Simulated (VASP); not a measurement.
# Si2Mo (MoSi2 type) (I4/mmm) in VASP: a series of runs

Si2Mo (MoSi2 type) is run at these levels: PBE; tasks: single point.

All numbers are computed with VASP 6.6.1; they aren't measurements. Logs are shortened: lines on timing, memory, paths and dates and some standing lists are left out, and cuts for length are marked.

### 1 The cell of the first run

The structure is tetragonal, space group I4/mmm (No. 139). Conventional cell: a = 2.701 Å, b = 2.701 Å, c = 6.923 Å, α = 90.00°, β = 90.00°, γ = 90.00°. Within 3.0 Å of Mo (site symmetry 4/mmm) lie 10 Si at 2.24 to 2.28 Å and 4 Mo at 2.70 Å. Si (site symmetry 4mm) has 9 Si at 2.21 to 2.70 Å and 5 Mo at 2.24 to 2.28 Å within 2.9 Å.

### 2 Single point, PBE (8.42 Å³/atom)

Input file INCAR:

```
SYSTEM = Si2Mo
ALGO = Normal
EDIFF = 1E-7
ENCUT = 520
GGA = PE
ISIF = 2
ISMEAR = -1
LASPH = .True.
LCHARG = .True.
LELF = .True.
LREAL = .False.
LVHAR = .True.
LWAVE = .False.
NBANDS = 18
NELM = 60
PREC = Accurate
SIGMA = 0.1
```

Input file KPOINTS:

```
k-points
0
Gamma
  14 14 14
  0 0 0
```

Input file POSCAR:

```
Si2Mo
1.0
   -1.3505726360      1.3505726360      3.4613330050
    1.3505726360     -1.3505726360      3.4613330050
    1.3505726360      1.3505726360     -3.4613330050
Mo Si
1 2
Direct
    0.0000000000      0.0000000000      0.0000000000
    0.3299169406      0.3299169406      0.0000000000
   -0.3299169406     -0.3299169406      0.0000000000
```

Potentials or basis: VASP PAW PBE potentials, release 64 (Mo_sv, Si).

Launch:

```
cat potpaw_PBE.64/Mo_sv/POTCAR potpaw_PBE.64/Si/POTCAR > POTCAR
mpirun -np 1 vasp_std > vasp.out
```

OUTCAR:

```text
SYSTEM = Si2Mo
   EDIFF = 1E-7
   ENCUT = 520
   GGA = PE
   ISIF = 2
   ISMEAR = -1
   LASPH = .True.
   LREAL = .False.
   NELM = 60
   PREC = Accurate

 ion  position               nearest neighbor table
   1  0.000  0.000  0.000-   3 2.24   2 2.24   3 2.24   2 2.24   3 2.24   2 2.24   2 2.24   3 2.24
                             2 2.28   3 2.28
   2  0.330  0.330  0.000-   3 2.21   3 2.21   3 2.21   3 2.21   1 2.24   1 2.24   1 2.24   1 2.24
                             1 2.28   3 2.35
   3  0.670  0.670  0.000-   2 2.21   2 2.21   2 2.21   2 2.21   1 2.24   1 2.24   1 2.24   1 2.24
                             1 2.28   2 2.35

  LATTYP: Found a body centered tetragonal cell.
 ALAT       =     2.7011452720
 C/A-ratio  =     2.5628632720

  Lattice vectors:

 A1 = (  -1.3505726360,   1.3505726360,   3.4613330050)
 A2 = (   1.3505726360,  -1.3505726360,   3.4613330050)
 A3 = (   1.3505726360,   1.3505726360,  -3.4613330050)

Analysis of symmetry for initial positions (statically):
=====================================================================
 Subroutine PRICEL returns:
 Original cell was already a primitive cell.

 Routine SETGRP: Setting up the symmetry group for a
 body centered tetragonal supercell.

 Subroutine GETGRP returns: Found 16 space group operations
 (whereof 16 operations were pure point group operations)
 out of a pool of 16 trial point group operations.

The static configuration has the point symmetry D_4h.

Analysis of symmetry for dynamics (positions and initial velocities):
=====================================================================
 Subroutine PRICEL returns:
 Original cell was already a primitive cell.

 Routine SETGRP: Setting up the symmetry group for a
 body centered tetragonal supercell.

 Subroutine GETGRP returns: Found 16 space group operations
 (whereof 16 operations were pure point group operations)
 out of a pool of 16 trial point group operations.

The dynamic configuration has the point symmetry D_4h.

 Subroutine INISYM returns: Found 16 space group operations
 (whereof 16 operations are pure point group operations),
 and found     1 'primitive' translations

----------------------------------------------------------------------------------------

                                     Primitive cell

  volume of cell :      25.2545

  direct lattice vectors                    reciprocal lattice vectors
    -1.350572636  1.350572636  3.461333005     0.000000000  0.370213335  0.144453018
     1.350572636 -1.350572636  3.461333005     0.370213335  0.000000000  0.144453018
     1.350572636  1.350572636 -3.461333005     0.370213335  0.370213335  0.000000000

  length of vectors
     3.953342771  3.953342771  3.953342771     0.397397267  0.397397267  0.523560720

  position of ions in fractional coordinates (direct lattice)
     0.000000000  0.000000000  0.000000000
     0.329916941  0.329916941  0.000000000
     0.670083059  0.670083059  0.000000000

  ion indices of the primitive-cell ions
   primitive index   ion index
                 1           1
                 2           2
                 3           3

----------------------------------------------------------------------------------------

 KPOINTS: k-points

Automatic generation of k-mesh.
 Grid dimensions read from file:
 generate k-points for:   14   14   14

 Generating k-lattice:

  Cartesian coordinates                     Fractional coordinates (reciprocal lattice)
     0.000000000  0.026443810  0.010318073     0.071428571  0.000000000 -0.000000000
     0.026443810  0.000000000  0.010318073     0.000000000  0.071428571 -0.000000000
     0.026443810  0.026443810  0.000000000     0.000000000  0.000000000  0.071428571

  Length of vectors
     0.028385519  0.028385519  0.037397194

  Shift w.r.t. Gamma in fractional coordinates (k-lattice)
     0.000000000  0.000000000  0.000000000

 Subroutine IBZKPT returns following result:
 ===========================================

 Found    244 irreducible k-points:

 Following reciprocal coordinates:
            Coordinates               Weight
  0.000000  0.000000  0.000000      1.000000
  0.071429  0.000000 -0.000000      8.000000
  0.142857  0.000000 -0.000000      8.000000
  0.214286  0.000000 -0.000000      8.000000
  0.285714  0.000000 -0.000000      8.000000
  0.357143  0.000000  0.000000      8.000000
[... 16 lines left out ...]
  0.214286  0.142857 -0.000000     16.000000
  0.285714  0.142857 -0.000000     16.000000
 [... further k-points ...]
   k-points           NKPTS =    244   k-points in BZ     NKDIM =    244   number of bands    NBANDS=     18
   number of dos      NEDOS =    301   number of ions     NIONS =      3
   total plane-waves  NPLWV =  27000
   dimension x,y,z NGX =    30 NGY =   30 NGZ =   30
   dimension x,y,z NGXF=    60 NGYF=   60 NGZF=   60
   ions per type =               1   2
   NGX,Y,Z   is equivalent  to a cutoff of  12.62, 12.62, 12.62 a.u.
   NGXF,Y,Z  is equivalent  to a cutoff of  25.23, 25.23, 25.23 a.u.
 SYSTEM =  Si2Mo
   PREC   = accura    normal or accurate (medium, high low for compatibility)
   ISTART =      0    job   : 0-new  1-cont  2-samecut
   ICHARG =      2    charge: 1-file 2-atom 10-const
   ISPIN  =      1    spin polarized calculation?
   LNONCOLLINEAR =      F non collinear calculations
   LSORBIT =      F    spin-orbit coupling
   LASPH  =      T    aspherical Exc in radial PAW
   ENCUT  =  520.0 eV  38.22 Ry    6.18 a.u.   7.35  7.35  7.35*2*pi/ulx,y,z
   NELM   =     60;   NELMIN=  2; NELMDL= -5     # of ELM steps
   EDIFF  = 0.1E-06   stopping-criterion for ELM
   LREAL  =      F    real-space projection
   EDIFFG = 0.1E-05   stopping-criterion for IOM
   NSW    =      0    number of steps for IOM
   IBRION =     -1    ionic relax: 0-MD 1-quasi-New 2-CG
   NFREE  =      0    steps in history (QN), initial steepest desc. (CG)
   ISIF   =      2    stress and relaxation
   ISYM   =      2    0-nonsym 1-usesym 2-fastsym
   POTIM  = 0.5000    time-step for ionic-motion
   TEBEG  =    0.0;   TEEND  =   0.0 temperature during run
   PSTRESS=    0.0 pullay stress
   NELECT =      22.0000    total number of electrons
   NUPDOWN=      -1.0000    fix difference up-down
   EMIN   =  10.00;   EMAX   =-10.00  energy-range for DOS
   EFERMI =   0.00;   METHOD = LEGACY
   ISMEAR =    -1;   SIGMA  =   0.10  broadening in eV -4-tet -1-fermi 0-gaus
   EFERMI_NEDOS =   21; number of points for ismear=-14 and -15
   IALGO  =     38    algorithm
   IMIX   =      4    mixing-type and parameters
     AMIX     =   0.40;   BMIX     =  1.00
     AMIX_MAG =   1.60;   BMIX_MAG =  1.00
  volume/ion in A,a.u.               =       8.42        56.81
  Fermi-wavevector in a.u.,A,eV,Ry     =   1.563517  2.954619 33.260608  2.444586
  Thomas-Fermi vector in A             =   2.666277
   LORBIT       =      0    0 simple, 1 ext, 2 COOP (PROOUT), +10 PAW based schemes
   GGA     = PE    functional components
   LHFCALC =     F    Hartree Fock is set to
   AEXX    =    0.0000 exact exchange contribution
   IVDW    =     0    specifies the selected vdW correction
   LEPSILON=     F    determine dielectric tensor
   LRPA    =     F    only Hartree local field effects (RPA)
 non-spin polarized calculation
  energy-cutoff  :      520.00
  volume of cell :       25.25
 maximum number of plane-waves:       696
 NGX is ok and might be reduce to    30

 number of electron      21.9999999 magnetization

 Free energy of the ion-electron system (eV)
  ---------------------------------------------------
  ext. energy  EPLUGINS =         0.00000000
  ---------------------------------------------------
  free energy    TOTEN  =       -14.63651005 eV

  energy without entropy =      -14.62791216  energy(sigma->0) =      -14.63221111

 E-fermi :  20.6034     XC(G=0): -14.8059

 val. band max:       20.5872594676   @ k =  -0.4286   0.4286   0.2857
 cond. band min:      20.6801447491   @ k =  -0.3571   0.5000   0.2857
 fundamental gap:      0.0928852815
 Fermi energy:        20.6034071889

 k-point     1 :       0.0000    0.0000    0.0000
  band No.  band energies     occupation
      1     -39.7931      2.00000
      2     -14.5443      2.00000
      3     -13.6995      2.00000
      4     -13.6995      2.00000
      5       3.2404      2.00000
      6      10.9998      2.00000
[... 10 lines left out ...]
     17      28.5765      0.00000
     18      28.5765      0.00000

 k-point     2 :       0.0714    0.0000   -0.0000
  band No.  band energies     occupation
      1     -39.7847      2.00000
      2     -14.5382      2.00000
      3     -13.7792      2.00000
      4     -13.6922      2.00000
      5       3.3865      2.00000
      6      11.1147      2.00000
[... 10 lines left out ...]
     17      28.7302      0.00000
     18      29.3022      0.00000

 k-point     3 :       0.1429    0.0000   -0.0000
  band No.  band energies     occupation
      1     -39.7611      2.00000
      2     -14.5209      2.00000
      3     -13.9979      2.00000
      4     -13.6716      2.00000
      5       3.8096      2.00000
      6      11.4201      2.00000
[... 10 lines left out ...]
     17      29.6872      0.00000
     18      30.3688      0.00000

 k-point     4 :       0.2143    0.0000   -0.0000
  band No.  band energies     occupation
      1     -39.7267      2.00000
      2     -14.4970      2.00000
      3     -14.3011      2.00000
      4     -13.6418      2.00000
      5       4.4679      2.00000
      6      11.7292      2.00000
[... 375 lines left out ...]
      4     -13.9377      2.00000
      5       4.4994      2.00000
      6      11.5160      2.00000
[... 10 lines left out ...]
     17      30.0998      0.00000
     18      30.1481      0.00000

 k-point    23 :       0.2143    0.1429   -0.0000
  band No.  band energies     occupation
      1     -39.6948      2.00000
      2     -14.4906      2.00000
      3     -14.2645      2.00000
      4     -13.9258      2.00000
      5       5.1665      2.00000
      6      11.6114      2.00000
[... 10 lines left out ...]
     17      30.1294      0.00000
     18      31.4499      0.00000

 k-point    24 :       0.2857    0.1429   -0.0000
  band No.  band energies     occupation
      1     -39.6569      2.00000
      2     -14.5940      2.00000
      3     -14.4465      2.00000
      4     -13.8875      2.00000
      5       5.9609      2.00000
      6      11.3892      2.00000
[... 10 lines left out ...]
     17      30.6967      0.00000
     18      32.4392      0.00000

 [... further k-points ...]
[... 5 lines left out ...]
  --------------------------------------------------------------------------------------
  -------------------------------------------------------------------------------------
  Total       42.2618533     42.2618533     42.3048142      0.0000000     -0.0000000      0.0000000
  in kB     2681.1422319   2681.1422319   2683.8677194      0.0000000     -0.0000000      0.0000000
  external PRESSURE =    2682.0507278 kB  Pullay stress =       0.0000000 kB

 VOLUME and BASIS-vectors are now :
 -----------------------------------------------------------------------------
  energy-cutoff  :      520.00
  volume of cell :       25.25
      direct lattice vectors                 reciprocal lattice vectors
    -1.350572636  1.350572636  3.461333005     0.000000000  0.370213335  0.144453018
     1.350572636 -1.350572636  3.461333005     0.370213335  0.000000000  0.144453018
     1.350572636  1.350572636 -3.461333005     0.370213335  0.370213335  0.000000000

 POSITION                                       TOTAL-FORCE (eV/Angst)
 -----------------------------------------------------------------------------------
      0.00000      0.00000      0.00000        -0.000000     -0.000000     -0.000000
      0.00000      0.00000      2.28390         0.000000      0.000000     -0.038962
      0.00000      0.00000      4.63876        -0.000000     -0.000000      0.038962
 -----------------------------------------------------------------------------------
    total drift:                                0.000000      0.000000     -0.000000

  FREE ENERGIE OF THE ION-ELECTRON SYSTEM (eV)
  ---------------------------------------------------
  free  energy   TOTEN  =       -14.6365100475 eV

  energy  without entropy=      -14.6279121626  energy(sigma->0) =      -14.63221111
```

It took 84 s on 1 thread of Intel Xeon 6975P-C (Granite Rapids), shared host; peak memory 0.25 GiB.

What came out:

```yaml
Free_energy: -14.6365 eV
Pressure: 268.2 GPa
Largest_force: 0.039 eV/Å
Band_gap_on_the_k_mesh: zero (bands 11 and 12 overlap by 2.00 eV)
```

Forces in eV/Å, atoms in the order of the input:
```
Mo   0.000  0.000  0.000
Si   0.000  0.000 -0.039
Si   0.000  0.000  0.039
```

Caveat: the cell stands under pressure.

(Part 1 of 2 ends here.)

The gap in the log of VASP goes by the Fermi energy; the results here count the filled bands.